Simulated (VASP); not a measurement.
Te2Mo: single point with PBE+D3(BJ)

Te2Mo, a slab with vacuum:

```xyz
3
Lattice="3.5050 0.0000 0.0000 -1.7525 3.0354 0.0000 0.0000 0.0000 32.0000" Properties=species:S:1:pos:R:3 pbc="T T T"
Mo    0.0000    0.0000   16.0000
Te    0.0000    2.0236   17.9585
Te    0.0000    2.0236   14.0415
```

```yaml
Program: VASP 6.6.1
Task: single point
Functional: PBE
Dispersion: D3(BJ)
Potentials_or_basis: VASP PAW PBE potentials, release 64 (Mo_sv, Te)
Cutoff: 400 eV
k_mesh: 9 × 9 × 1
Occupations: gaussian, width 0.02 eV
Spin: no spin polarisation
```

| Quantity | Value |
| --- | --- |
| Largest force | 1.590 eV/Å |
| Band gap on the k mesh | 0.95 eV (least direct gap 1.28 eV) |
| Dispersion energy per atom | -0.387 eV |

Forces on the atoms (eV/Å):
```
Mo   0.000  0.000  0.000
Te   0.000  0.000 -1.590
Te   0.000  0.000  1.590
```

Levels at points of the mesh, in eV from the valence-band top:
```csv
k point,band 11,band 12,band 13,band 14,band 15,band 16
"(0.00, 0.00, 0.00)",-0.87,-0.54,-0.54,3.02,3.02,3.15
```

Run time: 3.6 min on 1 thread of Intel Xeon 8259CL (shared host), peak memory 0.35 GiB.

Caveat: spin-orbit coupling is left out, which moves the levels of the heavy elements.
